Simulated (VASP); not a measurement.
# GdO (F-43m) in VASP: single point with PBE+U

Aim: the single point of GdO with PBE+U.

All numbers are computed with VASP 6.6.1; they aren't measurements. Logs are shortened: lines on timing, memory, paths and dates and some standing lists are left out, and cuts for length are marked.

## Step 1: The cell of the first run

The structure is cubic, space group F-43m (No. 216). The conventional cell has a = 5.400 Å, b = 5.400 Å, c = 5.400 Å, α = 90.00°, β = 90.00°, γ = 90.00°. Gd (site symmetry -43m) has 4 O at 2.34 Å within 3.1 Å. Within 3.1 Å of O (site symmetry -43m) lie 4 Gd at 2.34 Å.

## Step 2: Single point, PBE+U, collinear spin, antiferromagnetic start

The input, INCAR:

```
SYSTEM = GdO
  ALGO = Normal
  EDIFF = 1E-7
  ENCUT = 520
  GGA = PE
  ISIF = 2
  ISMEAR = 0
  ISPIN = 2
  LASPH = .TRUE.
  LCHARG = .FALSE.
  LDAU = .TRUE.
  LDAUJ = 0.7 0
  LDAUL = 3 -1
  LDAUPRINT = 1
  LDAUTYPE = 1
  LDAUU = 7 0
  LMAXMIX = 6
  LORBIT = 11
  LREAL = .FALSE.
  LWAVE = .FALSE.
  MAGMOM = 7.57 -7.57 -0.01 0.01
  NBANDS = 36
  NELM = 150
  PREC = Accurate
  SIGMA = 0.05
```

The input, KPOINTS:

```
k-points
0
G
  6 6 6
  0 0 0
```

The input, POSCAR:

```
GdO
1.0
    0.0000000000      2.7000000000      2.7000000000
    5.4000000000      2.7000000000      2.7000000000
    5.4000000000      5.4000000000      0.0000000000
Gd O
2 2
Direct
    0.0000000000      0.0000000000      0.0000000000
    0.0000000000      0.0000000000      0.5000000000
    0.2500000000      0.2500000000      0.0000000000
    0.2500000000      0.2500000000      0.5000000000
```

Potentials or basis: VASP PAW PBE potentials, release 64 (Gd, O).

Command:

```console
cat potpaw_PBE.64/Gd/POTCAR potpaw_PBE.64/O/POTCAR > POTCAR
mpirun -np 1 vasp_std > vasp.out
```

OUTCAR:

```text
SYSTEM = GdO
   EDIFF = 1E-7
   ENCUT = 520
   GGA = PE
   ISIF = 2
   ISMEAR = 0
   ISPIN = 2
   LASPH = .TRUE.
   LORBIT = 11
   LREAL = .FALSE.
   NELM = 150
   PREC = Accurate

 ion  position               nearest neighbor table
   1  0.000  0.000  0.000-   3 2.34   4 2.34   4 2.34   3 2.34
   2  0.000  0.000  0.500-   4 2.34   3 2.34   3 2.34   4 2.34
   3  0.250  0.250  0.000-   1 2.34   2 2.34   1 2.34   2 2.34
   4  0.250  0.250  0.500-   1 2.34   2 2.34   2 2.34   1 2.34

  LATTYP: Found a simple tetragonal cell.
 ALAT       =     3.8183766184
 C/A-ratio  =     1.4142135624

  Lattice vectors:

 A1 = (   0.0000000000,  -2.7000000000,   2.7000000000)
 A2 = (   0.0000000000,  -2.7000000000,  -2.7000000000)
 A3 = (   5.4000000000,   0.0000000000,   0.0000000000)

Analysis of symmetry for initial positions (statically):
=====================================================================
 Subroutine PRICEL returns following result:

  LATTYP: Found a face centered cubic cell.
 ALAT       =     5.4000000000
[... 12 lines left out ...]
 Subroutine GETGRP returns: Found  8 space group operations
 (whereof  8 operations were pure point group operations)
 out of a pool of 16 trial point group operations.

The static configuration has the point symmetry D_2d.

Analysis of symmetry for dynamics (positions and initial velocities):
=====================================================================
 Subroutine PRICEL returns following result:

  LATTYP: Found a face centered cubic cell.
 ALAT       =     5.4000000000
[... 12 lines left out ...]
 Subroutine GETGRP returns: Found  8 space group operations
 (whereof  8 operations were pure point group operations)
 out of a pool of 16 trial point group operations.

The dynamic configuration has the point symmetry D_2d.

Analysis of structural, dynamic, and magnetic symmetry:
=====================================================================
 Subroutine PRICEL returns following result:

  LATTYP: Found a face centered cubic cell.
 ALAT       =     5.4000000000
[... 12 lines left out ...]
 Subroutine GETGRP returns: Found  4 space group operations
 (whereof  4 operations were pure point group operations)
 out of a pool of 16 trial point group operations.

The overall configuration has the point symmetry C_2v.

 Subroutine INISYM returns: Found  4 space group operations
 (whereof  4 operations are pure point group operations),
 and found     2 'primitive' translations

----------------------------------------------------------------------------------------

                                     Primitive cell

  volume of cell :      39.3660

  direct lattice vectors                    reciprocal lattice vectors
[... 171 lines left out ...]

atom =   2  type =  1  l = 3

 onsite density matrix

spin component  1

  0.0041 -0.0000  0.0002  0.0000 -0.0000 -0.0000  0.0000
 -0.0000  0.0191 -0.0000 -0.0000 -0.0000  0.0000  0.0000
  0.0002 -0.0000  0.0036  0.0000  0.0000  0.0000 -0.0000
  0.0000 -0.0000  0.0000  0.0041  0.0000 -0.0001 -0.0000
 -0.0000 -0.0000  0.0000  0.0000  0.0037  0.0000 -0.0002
 -0.0000  0.0000  0.0000 -0.0001  0.0000  0.0036 -0.0000
  0.0000  0.0000 -0.0000 -0.0000 -0.0002 -0.0000  0.0038

spin component  2

  0.9918  0.0000 -0.0001 -0.0000  0.0000 -0.0000  0.0000
  0.0000  0.9936  0.0000 -0.0000  0.0000  0.0000 -0.0000
 -0.0001  0.0000  0.9920 -0.0000  0.0000 -0.0000 -0.0000
 -0.0000 -0.0000 -0.0000  0.9917 -0.0000  0.0000 -0.0000
  0.0000  0.0000  0.0000 -0.0000  0.9919  0.0000  0.0002
 -0.0000  0.0000 -0.0000  0.0000  0.0000  0.9920  0.0000
  0.0000 -0.0000 -0.0000 -0.0000  0.0002  0.0000  0.9918

 occupancies and eigenvectors

  o =  0.0035  v =  0.0000  0.0000 -0.0000  0.0000  0.7906  0.0000  0.6124  0.0000  0.0000  0.0000  0.0000  0.0000  0.0000  0.0000      0.0000  0.0000  0.0000  0.0000  0.0000  0.0000  0.0000  0.0000  0.0000  0.0000  0.0000  0.0000  0.0000  0.0000
  o =  0.0035  v =  0.2857  0.0000 -0.6468  0.1702 -0.0000  0.6863 -0.0000  0.0000  0.0000  0.0000  0.0000  0.0000  0.0000  0.0000      0.0000  0.0000  0.0000  0.0000  0.0000  0.0000  0.0000  0.0000  0.0000  0.0000  0.0000  0.0000  0.0000  0.0000
  o =  0.0035  v = -0.2857 -0.0000  0.6468  0.1703 -0.0000  0.6863 -0.0000  0.0000  0.0000  0.0000  0.0000  0.0000  0.0000  0.0000      0.0000  0.0000  0.0000  0.0000  0.0000  0.0000  0.0000  0.0000  0.0000  0.0000  0.0000  0.0000  0.0000  0.0000
  o =  0.0039  v = -0.0000  0.0001  0.0000  0.0000  0.6124  0.0000 -0.7906  0.0000  0.0000  0.0000  0.0000  0.0000  0.0000  0.0000      0.0000  0.0000  0.0000  0.0000  0.0000  0.0000  0.0000  0.0000  0.0000  0.0000  0.0000  0.0000  0.0000  0.0000
  o =  0.0041  v =  0.6468  0.0000  0.2857 -0.6863 -0.0000  0.1702  0.0000  0.0000  0.0000  0.0000  0.0000  0.0000  0.0000  0.0000      0.0000  0.0000  0.0000  0.0000  0.0000  0.0000  0.0000  0.0000  0.0000  0.0000  0.0000  0.0000  0.0000  0.0000
  o =  0.0042  v = -0.6468  0.0000 -0.2857 -0.6863 -0.0000  0.1703  0.0000  0.0000  0.0000  0.0000  0.0000  0.0000  0.0000  0.0000      0.0000  0.0000  0.0000  0.0000  0.0000  0.0000  0.0000  0.0000  0.0000  0.0000  0.0000  0.0000  0.0000  0.0000
  o =  0.0191  v = -0.0000  1.0000  0.0000  0.0000 -0.0001 -0.0000  0.0001  0.0000  0.0000  0.0000  0.0000  0.0000  0.0000  0.0000      0.0000  0.0000  0.0000  0.0000  0.0000  0.0000  0.0000  0.0000  0.0000  0.0000  0.0000  0.0000  0.0000  0.0000
  o =  0.9917  v =  0.0000  0.0000  0.0000  0.0000  0.0000  0.0000  0.0000 -0.0000 -0.0003 -0.0000 -0.0000  0.6124  0.0000 -0.7906      0.0000  0.0000  0.0000  0.0000  0.0000  0.0000  0.0000  0.0000  0.0000  0.0000  0.0000  0.0000  0.0000  0.0000
  o =  0.9917  v =  0.0000  0.0000  0.0000  0.0000  0.0000  0.0000  0.0000 -0.6114 -0.0000 -0.3552 -0.7009 -0.0000  0.0937  0.0000      0.0000  0.0000  0.0000  0.0000  0.0000  0.0000  0.0000  0.0000  0.0000  0.0000  0.0000  0.0000  0.0000  0.0000
  o =  0.9917  v =  0.0000  0.0000  0.0000  0.0000  0.0000  0.0000  0.0000 -0.6116  0.0000 -0.3549  0.7008  0.0000 -0.0939 -0.0000      0.0000  0.0000  0.0000  0.0000  0.0000  0.0000  0.0000  0.0000  0.0000  0.0000  0.0000  0.0000  0.0000  0.0000
  o =  0.9920  v =  0.0000  0.0000  0.0000  0.0000  0.0000  0.0000  0.0000 -0.3552  0.0000  0.6114  0.0937 -0.0000  0.7009 -0.0000      0.0000  0.0000  0.0000  0.0000  0.0000  0.0000  0.0000  0.0000  0.0000  0.0000  0.0000  0.0000  0.0000  0.0000
  o =  0.9920  v =  0.0000  0.0000  0.0000  0.0000  0.0000  0.0000  0.0000 -0.3549 -0.0000  0.6116 -0.0939  0.0000 -0.7008  0.0000      0.0000  0.0000  0.0000  0.0000  0.0000  0.0000  0.0000  0.0000  0.0000  0.0000  0.0000  0.0000  0.0000  0.0000
  o =  0.9920  v =  0.0000  0.0000  0.0000  0.0000  0.0000  0.0000  0.0000  0.0000 -0.0000 -0.0000  0.0000  0.7906  0.0000  0.6124      0.0000  0.0000  0.0000  0.0000  0.0000  0.0000  0.0000  0.0000  0.0000  0.0000  0.0000  0.0000  0.0000  0.0000
  o =  0.9936  v =  0.0000  0.0000  0.0000  0.0000  0.0000  0.0000  0.0000 -0.0000 -1.0000  0.0000  0.0000 -0.0002  0.0000  0.0002      0.0000  0.0000  0.0000  0.0000  0.0000  0.0000  0.0000  0.0000  0.0000  0.0000  0.0000  0.0000  0.0000  0.0000

 number of electron      47.9999995 magnetization       0.0000000

 Free energy of the ion-electron system (eV)
  ---------------------------------------------------
  ext. energy  EPLUGINS =         0.00000000
  ---------------------------------------------------
  free energy    TOTEN  =       -42.96595691 eV

  energy without entropy =      -42.96144650  energy(sigma->0) =      -42.96370171

 E-fermi :   4.2138     XC(G=0): -10.1573

 val. band max:        4.2135490652   @ k =   0.3333   0.5000   0.1667
 cond. band min:       4.2353511740   @ k =   0.3333  -0.0000   0.1667
 fundamental gap:      0.0218021088
 Fermi energy:         4.2138320550

 spin component 1

 k-point     1 :       0.0000    0.0000    0.0000
  band No.  band energies     occupation
      1     -41.6983      1.00000
      2     -38.5480      1.00000
      3     -19.5409      1.00000
      4     -19.0032      1.00000
      5     -19.0031      1.00000
      6     -17.3420      1.00000
[... 1865 lines left out ...]
     35       7.5066      0.00000
     36       7.5544      0.00000

 [... further k-points ...]

------------------------ aborting loop because EDIFF is reached ----------------------------------------

  FORCE on cell =-STRESS in cart. coord.  units (eV):
  Direction    XX          YY          ZZ          XY          YZ          ZX
  --------------------------------------------------------------------------------------
  -------------------------------------------------------------------------------------
  Total       -0.2697096     -0.2204971     -0.2204971     -0.0000000      0.0003088      0.0000000
  in kB       -5.4885263     -4.4870640     -4.4870640     -0.0000000      0.0062843      0.0000000
  external PRESSURE =      -4.8208847 kB  Pullay stress =       0.0000000 kB

 VOLUME and BASIS-vectors are now :
 -----------------------------------------------------------------------------
  energy-cutoff  :      520.00
  volume of cell :       78.73
      direct lattice vectors                 reciprocal lattice vectors
     0.000000000  2.700000000  2.700000000    -0.185185185  0.185185185  0.185185185
     5.400000000  2.700000000  2.700000000     0.185185185 -0.185185185  0.185185185
     5.400000000  5.400000000  0.000000000     0.000000000  0.185185185 -0.185185185

 POSITION                                       TOTAL-FORCE (eV/Angst)
 -----------------------------------------------------------------------------------
      0.00000      0.00000      0.00000        -0.000154     -0.000000      0.000000
      2.70000      2.70000      0.00000        -0.000154      0.000000      0.000000
      1.35000      1.35000      1.35000         0.000154     -0.000000      0.000000
      4.05000      4.05000      1.35000         0.000154      0.000000      0.000000
 -----------------------------------------------------------------------------------
    total drift:                               -0.000100     -0.000004     -0.000013

  FREE ENERGIE OF THE ION-ELECTRON SYSTEM (eV)
  ---------------------------------------------------
  free  energy   TOTEN  =       -42.9659569097 eV

  energy  without entropy=      -42.9614465047  energy(sigma->0) =      -42.96370171

 total charge

# of ion       s       p       d       f       tot
--------------------------------------------------
    1        2.033   5.642   0.521   6.980  15.175
    2        2.033   5.642   0.521   6.980  15.175
    3        1.570   3.419   0.000   0.000   4.989
    4        1.570   3.419   0.000   0.000   4.989
--------------------------------------------------
tot          7.207  18.122   1.041  13.959  40.329

 magnetization (x)

# of ion       s       p       d       f       tot
--------------------------------------------------
    1       -0.005  -0.085   0.070   6.898   6.878
    2        0.005   0.085  -0.070  -6.898  -6.878
    3        0.000   0.000   0.000   0.000   0.000
    4       -0.000  -0.000   0.000   0.000  -0.000
--------------------------------------------------
tot          0.000   0.000   0.000  -0.000  -0.000
```

It took 29 min on 1 thread of Intel Xeon Platinum 8488C (Sapphire Rapids), shared host; peak memory 0.52 GiB.

Results:

```yaml
Free_energy: -42.9660 eV
Pressure: -0.5 GPa
Band_gap_on_the_k_mesh: zero (filled and empty bands overlap)
Net_moment: 0.00 μB per cell
Site_moments: Gd +6.88, -6.88; O +0.00, -0.00 μB
Valence_electrons_inside_the_program's_atomic_spheres: Gd 15.18; O 4.99
```

Stress tensor (GPa, compression positive):
```
-0.55  0.00  0.00
 0.00 -0.45  0.00
 0.00  0.00 -0.45
```

Levels at points of the mesh, in eV from the Fermi level:
Spin up:
| k point | band 21 | band 22 | band 23 | band 24 | band 25 | band 26 | band 27 | band 28 |
| --- | --- | --- | --- | --- | --- | --- | --- | --- |
| (0.00, 0.00, 0.00) | -5.76 | -4.66 | -4.66 | -2.02 | -0.34 | 0.98 | 2.76 | 2.81 |
| (0.50, 0.00, 0.00) | -5.39 | -5.34 | -5.31 | 0.29 | 0.57 | 2.11 | 2.24 | 2.43 |
| (0.00, 0.50, 0.00) | -5.39 | -5.34 | -5.31 | 0.29 | 0.57 | 2.11 | 2.24 | 2.43 |
| (0.50, 0.50, 0.00) | -4.67 | -4.67 | -4.57 | -0.36 | -0.35 | 0.82 | 1.19 | 2.92 |
| (0.00, 0.00, 0.50) | -5.38 | -5.31 | -5.25 | 0.14 | 0.32 | 1.67 | 1.73 | 2.07 |
| (0.50, 0.50, 0.50) | -5.38 | -5.31 | -5.25 | 0.14 | 0.32 | 1.67 | 1.73 | 2.07 |
| (0.50, 0.00, 0.50) | -5.37 | -4.67 | -4.67 | -0.36 | -0.36 | 0.72 | 1.01 | 2.88 |
| (0.00, 0.50, 0.50) | -5.28 | -5.22 | -5.22 | 0.03 | 0.20 | 0.65 | 0.82 | 2.75 |
Spin down:
| k point | band 22 | band 23 | band 24 | band 25 | band 26 | band 27 |
| --- | --- | --- | --- | --- | --- | --- |
| (0.00, 0.00, 0.00) | -4.66 | -4.66 | -2.02 | -0.34 | 0.98 | 2.76 |
| (0.50, 0.00, 0.00) | -5.34 | -5.31 | 0.29 | 0.57 | 2.11 | 2.24 |
| (0.00, 0.50, 0.00) | -5.34 | -5.31 | 0.29 | 0.57 | 2.11 | 2.24 |
| (0.50, 0.50, 0.00) | -4.67 | -4.57 | -0.36 | -0.35 | 0.82 | 1.19 |
| (0.00, 0.00, 0.50) | -5.31 | -5.25 | 0.14 | 0.32 | 1.67 | 1.73 |
| (0.50, 0.50, 0.50) | -5.31 | -5.25 | 0.14 | 0.32 | 1.67 | 1.73 |
| (0.50, 0.00, 0.50) | -4.67 | -4.67 | -0.36 | -0.36 | 0.72 | 1.01 |
| (0.00, 0.50, 0.50) | -5.22 | -5.22 | 0.03 | 0.20 | 0.65 | 0.82 |

Eigenvalues of the final occupation matrices:
| site | spin | trace | eigenvalues |
| --- | --- | --- | --- |
| site 1 f | 1 | 6.94 | 0.99 0.99 0.99 0.99 0.99 0.99 0.99 |
| site 1 f | 2 | 0.04 | 0.00 0.00 0.00 0.00 0.00 0.00 0.02 |
| site 2 f | 1 | 0.04 | 0.00 0.00 0.00 0.00 0.00 0.00 0.02 |
| site 2 f | 2 | 6.94 | 0.99 0.99 0.99 0.99 0.99 0.99 0.99 |

Caveat: spin-orbit coupling is left out, which moves the levels of the heavy elements. The state reached can hang on the start; a lower one may exist.

The gap in the log of VASP goes by the Fermi energy; the results here count the filled bands.